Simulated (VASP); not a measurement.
# ZnS (F-43m) in VASP: single point with HSE06

Aim: the single point of ZnS with HSE06.

Program: VASP 6.6.1. These are calculated values, not measurements. Logs are shortened: lines on timing, memory, paths and dates and some standing lists are left out, and cuts for length are marked.

**1. The cell of the first run**

Symmetry: F-43m, No. 216, cubic system. Conventional cell: a = 5.410 Å, b = 5.410 Å, c = 5.410 Å, α = 90.00°, β = 90.00°, γ = 90.00°. Within 3.1 Å of Zn (site symmetry -43m) lie 4 S at 2.34 Å. Within 3.1 Å of S (site symmetry -43m) lie 4 Zn at 2.34 Å.

**2. Single point, HSE06**

POSCAR reads:

```
ZnS
1.0
    0.0000000000      2.7050000000      2.7050000000
    2.7050000000      0.0000000000      2.7050000000
    2.7050000000      2.7050000000      0.0000000000
Zn S
1 1
Direct
    0.0000000000      0.0000000000      0.0000000000
    0.2500000000      0.2500000000      0.2500000000
```

INCAR.step1 reads:

```
SYSTEM = ZnS
PREC = Accurate
ENCUT = 400
EDIFF = 1E-5
ISMEAR = 0
SIGMA = 0.01
LREAL = .FALSE.
LASPH = .TRUE.
NELM = 120
ALGO = Normal
ISIF = 2
LWAVE = .TRUE.
LCHARG = .FALSE.
GGA = PE
NBANDS = 16
GGA_COMPAT = .FALSE.
```

INCAR.step2 reads:

```
SYSTEM = ZnS
PREC = Accurate
ENCUT = 400
EDIFF = 1E-6
ISMEAR = 0
SIGMA = 0.01
LREAL = .FALSE.
LASPH = .TRUE.
NELM = 120
ALGO = Normal
ISIF = 2
LWAVE = .FALSE.
LCHARG = .FALSE.
GGA = PE
LHFCALC = .TRUE.
HFSCREEN = 0.2079
PRECFOCK = Normal
ISTART = 1
NBANDS = 16
GGA_COMPAT = .FALSE.
```

KPOINTS reads:

```
Automatic mesh
0
G
  4 4 4
  0 0 0
```

Potentials or basis: VASP PAW PBE potentials, release 64 (Zn, S).

Launch:

```
$ cat potpaw_PBE.64/Zn/POTCAR potpaw_PBE.64/S/POTCAR > POTCAR
$ cp INCAR.step1 INCAR
$ mpirun -np 1 vasp_std > vasp.out
$ cp INCAR.step2 INCAR
$ mpirun -np 1 vasp_std > vasp.out
```

OUTCAR:

```text
SYSTEM = ZnS
   PREC = Accurate
   ENCUT = 400
   EDIFF = 1E-6
   ISMEAR = 0
   LREAL = .FALSE.
   LASPH = .TRUE.
   NELM = 120
   ISIF = 2
   GGA = PE
   LHFCALC = .TRUE.
   HFSCREEN = 0.2079
   PRECFOCK = Normal
   ISTART = 1

 ion  position               nearest neighbor table
   1  0.000  0.000  0.000-   2 2.34   2 2.34   2 2.34   2 2.34
   2  0.250  0.250  0.250-   1 2.34   1 2.34   1 2.34   1 2.34

  LATTYP: Found a face centered cubic cell.
 ALAT       =     5.4100000000

  Lattice vectors:

 A1 = (   0.0000000000,   2.7050000000,   2.7050000000)
 A2 = (   2.7050000000,   0.0000000000,   2.7050000000)
 A3 = (   2.7050000000,   2.7050000000,   0.0000000000)

Analysis of symmetry for initial positions (statically):
=====================================================================
 Subroutine PRICEL returns:
 Original cell was already a primitive cell.

 Routine SETGRP: Setting up the symmetry group for a
 face centered cubic supercell.

 Subroutine GETGRP returns: Found 24 space group operations
 (whereof 24 operations were pure point group operations)
 out of a pool of 48 trial point group operations.

The static configuration has the point symmetry T_d .

Analysis of symmetry for dynamics (positions and initial velocities):
=====================================================================
 Subroutine PRICEL returns:
 Original cell was already a primitive cell.

 Routine SETGRP: Setting up the symmetry group for a
 face centered cubic supercell.

 Subroutine GETGRP returns: Found 24 space group operations
 (whereof 24 operations were pure point group operations)
 out of a pool of 48 trial point group operations.

The dynamic configuration has the point symmetry T_d .

 Subroutine INISYM returns: Found 24 space group operations
 (whereof 24 operations are pure point group operations),
 and found     1 'primitive' translations

----------------------------------------------------------------------------------------

                                     Primitive cell

  volume of cell :      39.5851

  direct lattice vectors                    reciprocal lattice vectors
     0.000000000  2.705000000  2.705000000    -0.184842884  0.184842884  0.184842884
     2.705000000  0.000000000  2.705000000     0.184842884 -0.184842884  0.184842884
     2.705000000  2.705000000  0.000000000     0.184842884  0.184842884 -0.184842884

  length of vectors
     3.825447686  3.825447686  3.825447686     0.320157266  0.320157266  0.320157266

  position of ions in fractional coordinates (direct lattice)
     0.000000000  0.000000000  0.000000000
     0.250000000  0.250000000  0.250000000

  ion indices of the primitive-cell ions
   primitive index   ion index
                 1           1
                 2           2

----------------------------------------------------------------------------------------

 KPOINTS: Automatic mesh

Automatic generation of k-mesh.
 Grid dimensions read from file:
 generate k-points for:    4    4    4

 Generating k-lattice:

  Cartesian coordinates                     Fractional coordinates (reciprocal lattice)
    -0.046210721  0.046210721  0.046210721     0.250000000  0.000000000  0.000000000
     0.046210721 -0.046210721  0.046210721     0.000000000  0.250000000  0.000000000
     0.046210721  0.046210721 -0.046210721     0.000000000  0.000000000  0.250000000

  Length of vectors
     0.080039316  0.080039316  0.080039316

  Shift w.r.t. Gamma in fractional coordinates (k-lattice)
     0.000000000  0.000000000  0.000000000

 Subroutine IBZKPT returns following result:
 ===========================================

 Found      8 irreducible k-points:

 Following reciprocal coordinates:
            Coordinates               Weight
  0.000000  0.000000  0.000000      1.000000
  0.250000  0.000000  0.000000      8.000000
  0.500000  0.000000  0.000000      4.000000
  0.250000  0.250000  0.000000      6.000000
  0.500000  0.250000  0.000000     24.000000
 -0.250000  0.250000  0.000000     12.000000
  0.500000  0.500000  0.000000      3.000000
 -0.250000  0.500000  0.250000      6.000000
   k-points           NKPTS =      8   k-points in BZ     NKDIM =     64   number of bands    NBANDS=     16
   number of dos      NEDOS =    301   number of ions     NIONS =      2
   total plane-waves  NPLWV =  21952
   dimension x,y,z NGX =    28 NGY =   28 NGZ =   28
   dimension x,y,z NGXF=    56 NGYF=   56 NGZF=   56
   ions per type =               1   1
   NGX,Y,Z   is equivalent  to a cutoff of  12.17, 12.17, 12.17 a.u.
   NGXF,Y,Z  is equivalent  to a cutoff of  24.34, 24.34, 24.34 a.u.
 SYSTEM =  ZnS
   PREC   = accura    normal or accurate (medium, high low for compatibility)
   ISTART =      1    job   : 0-new  1-cont  2-samecut
   ICHARG =      0    charge: 1-file 2-atom 10-const
   ISPIN  =      1    spin polarized calculation?
   LNONCOLLINEAR =      F non collinear calculations
   LSORBIT =      F    spin-orbit coupling
   LASPH  =      T    aspherical Exc in radial PAW
   ENCUT  =  400.0 eV  29.40 Ry    5.42 a.u.   6.24  6.24  6.24*2*pi/ulx,y,z
   NELM   =    120;   NELMIN=  2; NELMDL=  0     # of ELM steps
   EDIFF  = 0.1E-05   stopping-criterion for ELM
   LREAL  =      F    real-space projection
   EDIFFG = 0.1E-04   stopping-criterion for IOM
   NSW    =      0    number of steps for IOM
   IBRION =     -1    ionic relax: 0-MD 1-quasi-New 2-CG
   NFREE  =      0    steps in history (QN), initial steepest desc. (CG)
   ISIF   =      2    stress and relaxation
   ISYM   =      3    0-nonsym 1-usesym 2-fastsym
   POTIM  = 0.5000    time-step for ionic-motion
   TEBEG  =    0.0;   TEEND  =   0.0 temperature during run
   PSTRESS=    0.0 pullay stress
   NELECT =      18.0000    total number of electrons
   NUPDOWN=      -1.0000    fix difference up-down
   EMIN   =  10.00;   EMAX   =-10.00  energy-range for DOS
   EFERMI =   0.00;   METHOD = LEGACY
   ISMEAR =     0;   SIGMA  =   0.01  broadening in eV -4-tet -1-fermi 0-gaus
   EFERMI_NEDOS =   21; number of points for ismear=-14 and -15
   IALGO  =     38    algorithm
   IMIX   =      1    mixing-type and parameters
     AMIX     =   0.40;   BMIX     =  1.00
     AMIX_MAG =   1.60;   BMIX_MAG =  1.00
  volume/ion in A,a.u.               =      19.79       133.57
  Fermi-wavevector in a.u.,A,eV,Ry     =   1.258892  2.378961 21.562629  1.584809
  Thomas-Fermi vector in A             =   2.392479
   LORBIT       =      0    0 simple, 1 ext, 2 COOP (PROOUT), +10 PAW based schemes
   GGA     = PE    functional components
   LHFCALC =     T    Hartree Fock is set to
   PRECFOCK=normal    Normal, Fast or Accurate (Low or Medium for compatibility)
   ENCUT4O =  -1.0   cutoff for four orbital integrals eV
   NKREDX  =     1    reduce k-point grid by
   NKREDY  =     1    reduce k-point grid by
   NKREDZ  =     1    reduce k-point grid by
   AEXX    =    0.2500 exact exchange contribution
   HFSCREEN=    0.2079 screening length (either q_TF or 0.3 A-1)
   HFSCREENC=   0.2079 screening length for correlation (either q_TF or 0.3 A-1)
   ENCUTFOCK=  -1.0 apply spherical cutoff to Coloumb kernel
   IVDW    =     0    specifies the selected vdW correction
   LEPSILON=     F    determine dielectric tensor
   LRPA    =     F    only Hartree local field effects (RPA)
 non-spin polarized calculation
 Gauss-broadening in eV      SIGMA  =   0.01
  energy-cutoff  :      400.00
  volume of cell :       39.59
 maximum number of plane-waves:       725
 NGX is ok and might be reduce to    28

 number of electron      17.9999998 magnetization

 Free energy of the ion-electron system (eV)
  ---------------------------------------------------
  ext. energy  EPLUGINS =         0.00000000
  ---------------------------------------------------
  free energy    TOTEN  =        -8.33372689 eV

  energy without entropy =       -8.33372689  energy(sigma->0) =       -8.33372689

 E-fermi :   1.4465     XC(G=0):  -7.9528

 val. band max:        1.3635285336   @ k =   0.0000   0.0000   0.0000
 cond. band min:       4.6885526095   @ k =   0.0000   0.0000   0.0000
 fundamental gap:      3.3250240759
 Fermi energy:         1.4465107723

 k-point     1 :       0.0000    0.0000    0.0000
  band No.  band energies     occupation
      1     -12.9232      2.00000
      2      -6.4792      2.00000
      3      -6.4792      2.00000
      4      -6.4792      2.00000
      5      -6.0383      2.00000
      6      -6.0383      2.00000
      7       1.3635      2.00000
      8       1.3635      2.00000
      9       1.3635      2.00000
     10       4.6886      0.00000
     11       9.0432      0.00000
     12       9.0432      0.00000
     13       9.0432      0.00000
     14      14.5501      0.00000
     15      14.5501      0.00000
     16      14.7268      0.00000

 k-point     2 :       0.2500    0.0000    0.0000
  band No.  band energies     occupation
      1     -12.4725      2.00000
      2      -6.4168      2.00000
      3      -6.4168      2.00000
      4      -6.3610      2.00000
      5      -6.0375      2.00000
      6      -6.0374      2.00000
      7      -1.6763      2.00000
      8       0.8739      2.00000
      9       0.8739      2.00000
     10       6.0906      0.00000
     11       9.6008      0.00000
     12       9.6939      0.00000
     13       9.6939      0.00000
     14      13.6849      0.00000
     15      13.6849      0.00000
     16      14.8752      0.00000

 k-point     3 :       0.5000    0.0000    0.0000
  band No.  band energies     occupation
      1     -11.9407      2.00000
      2      -6.3722      2.00000
      3      -6.3722      2.00000
      4      -6.0138      2.00000
      5      -6.0138      2.00000
      6      -5.8042      2.00000
      7      -4.2072      2.00000
      8       0.4555      2.00000
      9       0.4555      2.00000
     10       5.9048      0.00000
     11       9.5418      0.00000
     12       9.5418      0.00000
     13      11.5665      0.00000
     14      14.9644      0.00000
     15      16.3573      0.00000
     16      16.3573      0.00000

 k-point     4 :       0.2500    0.2500    0.0000
  band No.  band energies     occupation
      1     -12.3222      2.00000
      2      -6.4377      2.00000
      3      -6.3434      2.00000
      4      -6.3434      2.00000
      5      -6.0683      2.00000
      6      -6.0050      2.00000
      7      -1.3927      2.00000
      8       0.0623      2.00000
      9       0.0623      2.00000
     10       6.9614      0.00000
     11       7.2458      0.00000
     12      11.3311      0.00000
     13      11.3311      0.00000
     14      11.4247      0.00000
     15      15.3797      0.00000
     16      18.7805      0.00000

 k-point     5 :       0.5000    0.2500    0.0000
  band No.  band energies     occupation
      1     -11.7899      2.00000
      2      -6.3511      2.00000
      3      -6.2724      2.00000
      4      -6.1476      2.00000
      5      -6.0011      2.00000
      6      -5.8032      2.00000
      7      -3.4415      2.00000
      8      -1.1707      2.00000
      9      -0.3144      2.00000
     10       6.8446      0.00000
     11       8.6524      0.00000
     12      10.7823      0.00000
     13      11.6052      0.00000
     14      14.6029      0.00000
     15      16.4919      0.00000
     16      17.9102      0.00000

 k-point     6 :      -0.2500    0.2500    0.0000
  band No.  band energies     occupation
      1     -11.9676      2.00000
      2      -6.3529      2.00000
      3      -6.3346      2.00000
      4      -6.1236      2.00000
      5      -6.0527      2.00000
      6      -5.9391      2.00000
      7      -2.9096      2.00000
      8      -1.2911      2.00000
      9       0.4171      2.00000
     10       7.5279      0.00000
     11       9.2900      0.00000
     12       9.8912      0.00000
     13      10.6465      0.00000
     14      13.0672      0.00000
     15      16.2143      0.00000
     16      17.6735      0.00000

 k-point     7 :       0.5000    0.5000    0.0000
  band No.  band energies     occupation
      1     -11.6150      2.00000
      2      -6.3666      2.00000
      3      -6.1744      2.00000
      4      -6.1744      2.00000
      5      -5.9720      2.00000
      6      -5.7647      2.00000
      7      -3.6062      2.00000
      8      -0.9704      2.00000
      9      -0.9704      2.00000
     10       5.7478      0.00000
     11       6.6214      0.00000
     12      13.8948      0.00000
     13      15.0356      0.00000
     14      15.0356      0.00000
     15      16.6692      0.00000
     16      17.4755      0.00000

 k-point     8 :      -0.2500    0.5000    0.2500
  band No.  band energies     occupation
      1     -11.6105      2.00000
      2      -6.3111      2.00000
      3      -6.2422      2.00000
      4      -6.0820      2.00000
      5      -6.0542      2.00000
      6      -5.5988      2.00000
      7      -3.4438      2.00000
      8      -1.5909      2.00000
      9      -1.4762      2.00000
     10       8.1461      0.00000
     11       8.8843      0.00000
     12      10.5832      0.00000
     13      10.7877      0.00000
     14      15.5034      0.00000
     15      16.9713      0.00000
     16      17.7452      0.00000

------------------------ aborting loop because EDIFF is reached ----------------------------------------

  FORCE on cell =-STRESS in cart. coord.  units (eV):
  Direction    XX          YY          ZZ          XY          YZ          ZX
  --------------------------------------------------------------------------------------
  -------------------------------------------------------------------------------------
  Total        0.1533120      0.1533120      0.1533120     -0.0000000      0.0000000      0.0000000
  in kB        6.2051892      6.2051892      6.2051892     -0.0000000      0.0000000      0.0000000
  external PRESSURE =       6.2051892 kB  Pullay stress =       0.0000000 kB

 VOLUME and BASIS-vectors are now :
 -----------------------------------------------------------------------------
  energy-cutoff  :      400.00
  volume of cell :       39.59
      direct lattice vectors                 reciprocal lattice vectors
     0.000000000  2.705000000  2.705000000    -0.184842884  0.184842884  0.184842884
     2.705000000  0.000000000  2.705000000     0.184842884 -0.184842884  0.184842884
     2.705000000  2.705000000  0.000000000     0.184842884  0.184842884 -0.184842884

 POSITION                                       TOTAL-FORCE (eV/Angst)
 -----------------------------------------------------------------------------------
      0.00000      0.00000      0.00000         0.000000      0.000000      0.000000
      1.35250      1.35250      1.35250        -0.000000     -0.000000     -0.000000
 -----------------------------------------------------------------------------------
    total drift:                                0.000177      0.000135      0.000091

  FREE ENERGIE OF THE ION-ELECTRON SYSTEM (eV)
  ---------------------------------------------------
  free  energy   TOTEN  =        -8.3337268910 eV

  energy  without entropy=       -8.3337268910  energy(sigma->0) =       -8.33372689
```

It took 4.9 min on 1 thread of Intel Xeon 8481C, shared host; peak memory 0.25 GiB.

Results:

| Item | Value |
| --- | --- |
| Free energy | -8.3337 eV |
| Pressure | 0.6 GPa |
| Band gap on the k mesh | 3.33 eV |

Caveat: the k points lie up to 0.50 Å⁻¹ apart; the PAW data sets were made with another functional, which shifts forces and pressure a little.
